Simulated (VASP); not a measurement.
# ZrHCl4 (P4/mmm) in VASP: notebook

ZrHCl4 is run at these levels: PBE; tasks: single point, relaxation of cell and atoms.

Everything below comes from runs of VASP 6.6.1. Logs are shortened: lines on timing, memory, paths and dates and some standing lists are left out, and cuts for length are marked.

**1. The cell of the first run**

The structure is tetragonal, space group P4/mmm (No. 123). Conventional cell: a = 4.367 Å, b = 4.367 Å, c = 6.511 Å, α = 90.00°, β = 90.00°, γ = 90.00°. Zr (site symmetry 4/mmm) has 8 Cl at 2.66 Å within 3.5 Å. H (site symmetry 4/mmm) has 8 Cl at 2.79 Å within 3.7 Å. Cl (site symmetry 2mm) has 2 Zr at 2.66 Å and 2 H at 2.79 Å and 6 Cl at 3.04 to 3.47 Å within 3.5 Å.

The cell was generated, and may not be a known phase.

**2. Single point, PBE**

Contents of INCAR:

```
SYSTEM = ZrHCl4
PREC     = Accurate       ! precision mode
ENCUT    = 520            ! plane-wave cutoff, eV
EDIFF    = 1E-7           ! SCF threshold, eV
ISMEAR   = 0              ! smearing method
SIGMA    = 0.1            ! smearing width, eV
LREAL    = .False.        ! projectors in reciprocal space
LASPH    = .True.         ! aspherical terms in the spheres
NELM     = 60             ! most SCF steps
ALGO     = Normal         ! electronic algorithm
ISIF     = 2              ! what is computed and relaxed
LWAVE    = .False.        ! write WAVECAR
LCHARG   = .True.         ! write CHGCAR
GGA      = PE             ! functional
LELF     = .True.         ! ELF
LVHAR    = .True.       
NBANDS   = 30             ! bands
```

Contents of KPOINTS:

```
regular mesh
0
Gamma
  4 4 4
  0 0 0
```

Contents of POSCAR:

```
ZrHCl4
1.0
    4.3673932272      0.0000000000      0.0000000000
    0.0000000000      4.3673932272      0.0000000000
    0.0000000000      0.0000000000      6.5109108541
Zr H Cl
1 1 4
Direct
    0.0000000000      0.0000000000      0.0000000000
    0.5000000000      0.5000000000      0.5000000000
    0.5000000000      0.0000000000      0.7668091453
    0.0000000000      0.5000000000      0.2331908547
    0.5000000000      0.0000000000      0.2331908547
    0.0000000000      0.5000000000      0.7668091453
```

Potentials or basis: VASP PAW PBE potentials, release 64 (Zr_sv, H, Cl).

Run with:

```sh
$ cat potpaw_PBE.64/Zr_sv/POTCAR potpaw_PBE.64/H/POTCAR potpaw_PBE.64/Cl/POTCAR > POTCAR
$ mpirun -np 1 vasp_std > vasp.out
```

OUTCAR:

```text
SYSTEM = ZrHCl4
   PREC = Accurate
   ENCUT = 520
   EDIFF = 1E-7
   ISMEAR = 0
   LREAL = .False.
   LASPH = .True.
   NELM = 60
   ISIF = 2
   GGA = PE

 ion  position               nearest neighbor table
   1  0.000  0.000  0.000-   3 2.66   4 2.66   5 2.66   6 2.66   4 2.66   6 2.66   3 2.66   5 2.66

   2  0.500  0.500  0.500-
   3  0.500  0.000  0.767-   1 2.66   1 2.66
   4  0.000  0.500  0.233-   1 2.66   1 2.66
   5  0.500  0.000  0.233-   1 2.66   1 2.66
   6  0.000  0.500  0.767-   1 2.66   1 2.66

  LATTYP: Found a simple tetragonal cell.
 ALAT       =     4.3673932272
 C/A-ratio  =     1.4908002361

  Lattice vectors:

 A1 = (   4.3673932272,   0.0000000000,   0.0000000000)
 A2 = (   0.0000000000,   4.3673932272,   0.0000000000)
 A3 = (   0.0000000000,   0.0000000000,   6.5109108541)

Analysis of symmetry for initial positions (statically):
=====================================================================
 Subroutine PRICEL returns:
 Original cell was already a primitive cell.

 Routine SETGRP: Setting up the symmetry group for a
 simple tetragonal supercell.

 Subroutine GETGRP returns: Found 16 space group operations
 (whereof 16 operations were pure point group operations)
 out of a pool of 16 trial point group operations.

The static configuration has the point symmetry D_4h.

Analysis of symmetry for dynamics (positions and initial velocities):
=====================================================================
 Subroutine PRICEL returns:
 Original cell was already a primitive cell.

 Routine SETGRP: Setting up the symmetry group for a
 simple tetragonal supercell.

 Subroutine GETGRP returns: Found 16 space group operations
 (whereof 16 operations were pure point group operations)
 out of a pool of 16 trial point group operations.

The dynamic configuration has the point symmetry D_4h.

 Subroutine INISYM returns: Found 16 space group operations
 (whereof 16 operations are pure point group operations),
 and found     1 'primitive' translations

----------------------------------------------------------------------------------------

                                     Primitive cell

  volume of cell :     124.1899

  direct lattice vectors                    reciprocal lattice vectors
     4.367393227  0.000000000  0.000000000     0.228969536  0.000000000  0.000000000
     0.000000000  4.367393227  0.000000000     0.000000000  0.228969536  0.000000000
     0.000000000  0.000000000  6.510910854     0.000000000  0.000000000  0.153588342

  length of vectors
     4.367393227  4.367393227  6.510910854     0.228969536  0.228969536  0.153588342

  position of ions in fractional coordinates (direct lattice)
     0.000000000  0.000000000  0.000000000
     0.500000000  0.500000000  0.500000000
     0.500000000  0.000000000  0.766809145
     0.000000000  0.500000000  0.233190855
     0.500000000  0.000000000  0.233190855
     0.000000000  0.500000000  0.766809145

  ion indices of the primitive-cell ions
   primitive index   ion index
                 1           1
                 2           2
                 3           3
                 4           4
                 5           5
                 6           6

----------------------------------------------------------------------------------------

 KPOINTS: regular mesh

Automatic generation of k-mesh.
 Grid dimensions read from file:
 generate k-points for:    4    4    4

 Generating k-lattice:

  Cartesian coordinates                     Fractional coordinates (reciprocal lattice)
     0.057242384  0.000000000  0.000000000     0.250000000  0.000000000  0.000000000
     0.000000000  0.057242384  0.000000000     0.000000000  0.250000000  0.000000000
     0.000000000  0.000000000  0.038397085     0.000000000  0.000000000  0.250000000

  Length of vectors
     0.057242384  0.057242384  0.038397085

  Shift w.r.t. Gamma in fractional coordinates (k-lattice)
     0.000000000  0.000000000  0.000000000

 Subroutine IBZKPT returns following result:
 ===========================================

 Found     18 irreducible k-points:

 Following reciprocal coordinates:
            Coordinates               Weight
  0.000000  0.000000  0.000000      1.000000
  0.250000  0.000000  0.000000      4.000000
  0.500000  0.000000  0.000000      2.000000
  0.250000  0.250000  0.000000      4.000000
  0.500000  0.250000  0.000000      4.000000
  0.500000  0.500000  0.000000      1.000000
[... 10 lines left out ...]
  0.500000  0.250000  0.500000      4.000000
  0.500000  0.500000  0.500000      1.000000
   k-points           NKPTS =     18   k-points in BZ     NKDIM =     18   number of bands    NBANDS=     30
   number of dos      NEDOS =    301   number of ions     NIONS =      6
   total plane-waves  NPLWV =  49152
   dimension x,y,z NGX =    32 NGY =   32 NGZ =   48
   dimension x,y,z NGXF=    64 NGYF=   64 NGZF=   96
   ions per type =               1   1   4
   NGX,Y,Z   is equivalent  to a cutoff of  12.18, 12.18, 12.26 a.u.
   NGXF,Y,Z  is equivalent  to a cutoff of  24.36, 24.36, 24.51 a.u.
 SYSTEM =  ZrHCl4
   PREC   = accura    normal or accurate (medium, high low for compatibility)
   ISTART =      0    job   : 0-new  1-cont  2-samecut
   ICHARG =      2    charge: 1-file 2-atom 10-const
   ISPIN  =      1    spin polarized calculation?
   LNONCOLLINEAR =      F non collinear calculations
   LSORBIT =      F    spin-orbit coupling
   LASPH  =      T    aspherical Exc in radial PAW
   ENCUT  =  520.0 eV  38.22 Ry    6.18 a.u.   8.12  8.12 12.11*2*pi/ulx,y,z
   NELM   =     60;   NELMIN=  2; NELMDL= -5     # of ELM steps
   EDIFF  = 0.1E-06   stopping-criterion for ELM
   LREAL  =      F    real-space projection
   EDIFFG = 0.1E-05   stopping-criterion for IOM
   NSW    =      0    number of steps for IOM
   IBRION =     -1    ionic relax: 0-MD 1-quasi-New 2-CG
   NFREE  =      0    steps in history (QN), initial steepest desc. (CG)
   ISIF   =      2    stress and relaxation
   ISYM   =      2    0-nonsym 1-usesym 2-fastsym
   POTIM  = 0.5000    time-step for ionic-motion
   TEBEG  =    0.0;   TEEND  =   0.0 temperature during run
   PSTRESS=    0.0 pullay stress
   NELECT =      41.0000    total number of electrons
   NUPDOWN=      -1.0000    fix difference up-down
   EMIN   =  10.00;   EMAX   =-10.00  energy-range for DOS
   EFERMI =   0.00;   METHOD = LEGACY
   ISMEAR =     0;   SIGMA  =   0.10  broadening in eV -4-tet -1-fermi 0-gaus
   EFERMI_NEDOS =   21; number of points for ismear=-14 and -15
   IALGO  =     38    algorithm
   IMIX   =      4    mixing-type and parameters
     AMIX     =   0.40;   BMIX     =  1.00
     AMIX_MAG =   1.60;   BMIX_MAG =  1.00
  volume/ion in A,a.u.               =      20.70       139.68
  Fermi-wavevector in a.u.,A,eV,Ry     =   1.131464  2.138157 17.418319  1.280210
  Thomas-Fermi vector in A             =   2.268163
   LORBIT       =      0    0 simple, 1 ext, 2 COOP (PROOUT), +10 PAW based schemes
   GGA     = PE    functional components
   LHFCALC =     F    Hartree Fock is set to
   AEXX    =    0.0000 exact exchange contribution
   IVDW    =     0    specifies the selected vdW correction
   LEPSILON=     F    determine dielectric tensor
   LRPA    =     F    only Hartree local field effects (RPA)
 non-spin polarized calculation
 Gauss-broadening in eV      SIGMA  =   0.10
  energy-cutoff  :      520.00
  volume of cell :      124.19
 maximum number of plane-waves:      3376
   NGX = 17   NGY = 17   NGZ = 25

 number of electron      41.0000006 magnetization

 Free energy of the ion-electron system (eV)
  ---------------------------------------------------
  ext. energy  EPLUGINS =         0.00000000
  ---------------------------------------------------
  free energy    TOTEN  =       -23.84366142 eV

  energy without entropy =      -23.82916377  energy(sigma->0) =      -23.83641260

 E-fermi :   3.5929     XC(G=0):  -9.0334

 val. band max:        3.5376791461   @ k =   0.2500   0.2500   0.2500
 cond. band min:       3.6648356698   @ k =   0.2500   0.0000   0.2500
 fundamental gap:      0.1271565237
 Fermi energy:         3.5929327867

 k-point     1 :       0.0000    0.0000    0.0000
  band No.  band energies     occupation
      1     -47.2621      2.00000
      2     -25.2537      2.00000
      3     -25.1499      2.00000
      4     -25.1499      2.00000
      5     -12.7472      2.00000
      6     -11.9490      2.00000
[... 22 lines left out ...]
     29      10.4011      0.00000
     30      10.4011      0.00000

 k-point     2 :       0.2500    0.0000    0.0000
  band No.  band energies     occupation
      1     -47.2616      2.00000
      2     -25.2492      2.00000
      3     -25.1711      2.00000
      4     -25.1491      2.00000
      5     -12.5227      2.00000
      6     -11.8326      2.00000
[... 22 lines left out ...]
     29      10.9831      0.00000
     30      11.2746      0.00000

 k-point     3 :       0.5000    0.0000    0.0000
  band No.  band energies     occupation
      1     -47.2612      2.00000
      2     -25.2447      2.00000
      3     -25.1921      2.00000
      4     -25.1483      2.00000
      5     -12.1231      2.00000
      6     -11.8885      2.00000
[... 22 lines left out ...]
     29      11.4872      0.00000
     30      12.3356      0.00000

 k-point     4 :       0.2500    0.2500    0.0000
  band No.  band energies     occupation
      1     -47.2612      2.00000
      2     -25.2448      2.00000
      3     -25.1703      2.00000
      4     -25.1701      2.00000
      5     -12.3247      2.00000
      6     -11.7475      2.00000
[... 418 lines left out ...]
     29      11.4173      0.00000
     30      12.4109      0.00000

 k-point    17 :       0.5000    0.2500    0.5000
  band No.  band energies     occupation
      1     -47.2607      2.00000
      2     -25.2403      2.00000
      3     -25.1911      2.00000
      4     -25.1693      2.00000
      5     -11.8828      2.00000
      6     -11.7559      2.00000
[... 22 lines left out ...]
     29      10.9719      0.00000
     30      12.8908      0.00000

 k-point    18 :       0.5000    0.5000    0.5000
  band No.  band energies     occupation
      1     -47.2603      2.00000
      2     -25.2359      2.00000
      3     -25.1902      2.00000
      4     -25.1902      2.00000
      5     -11.7297      2.00000
      6     -11.7297      2.00000
[... 22 lines left out ...]
     29      11.6148      0.00000
     30      12.2366      0.00000

------------------------ aborting loop because EDIFF is reached ----------------------------------------

  FORCE on cell =-STRESS in cart. coord.  units (eV):
  Direction    XX          YY          ZZ          XY          YZ          ZX
  --------------------------------------------------------------------------------------
  -------------------------------------------------------------------------------------
  Total       -0.0100754     -0.0100754     -0.1076989      0.0000000      0.0000000      0.0000000
  in kB       -0.1299834     -0.1299834     -1.3894263      0.0000000      0.0000000      0.0000000
  external PRESSURE =      -0.5497977 kB  Pullay stress =       0.0000000 kB

 VOLUME and BASIS-vectors are now :
 -----------------------------------------------------------------------------
  energy-cutoff  :      520.00
  volume of cell :      124.19
      direct lattice vectors                 reciprocal lattice vectors
     4.367393227  0.000000000  0.000000000     0.228969536  0.000000000  0.000000000
     0.000000000  4.367393227  0.000000000     0.000000000  0.228969536  0.000000000
     0.000000000  0.000000000  6.510910854     0.000000000  0.000000000  0.153588342

 POSITION                                       TOTAL-FORCE (eV/Angst)
 -----------------------------------------------------------------------------------
      0.00000      0.00000      0.00000        -0.000000      0.000000      0.000000
      2.18370      2.18370      3.25546        -0.000000      0.000000      0.000000
      2.18370      0.00000      4.99263        -0.000000     -0.000000      0.011971
      0.00000      2.18370      1.51828        -0.000000     -0.000000     -0.011971
      2.18370      0.00000      1.51828         0.000000      0.000000     -0.011971
      0.00000      2.18370      4.99263         0.000000      0.000000      0.011971
 -----------------------------------------------------------------------------------
    total drift:                                0.000000      0.000000      0.000000

  FREE ENERGIE OF THE ION-ELECTRON SYSTEM (eV)
  ---------------------------------------------------
  free  energy   TOTEN  =       -23.8436614204 eV

  energy  without entropy=      -23.8291637714  energy(sigma->0) =      -23.83641260
```

Wall time 61 s (1 thread of Intel Xeon Platinum 8259CL at 2.50GHz (Skylake/Cascade Lake), shared host); peak memory 0.24 GiB.

What came out:

| Property | Result |
| --- | --- |
| Free energy | -23.8437 eV |
| Pressure | -0.1 GPa |
| Largest force | 0.012 eV/Å |
| Band gap on the k mesh | zero (an odd number of electrons rules out a gap without spin polarisation) |

Forces on the atoms (eV/Å):
```
Zr   0.000  0.000  0.000
H    0.000  0.000  0.000
Cl   0.000  0.000  0.012
Cl   0.000  0.000 -0.012
Cl   0.000  0.000 -0.012
Cl   0.000  0.000  0.012
```

Caveat: an odd number of electrons without spin polarisation forces a metal; a magnetic or distorted state may lie lower.

[end of part 1 of 3]

The gap in the log of VASP goes by the Fermi energy; the results here count the filled bands.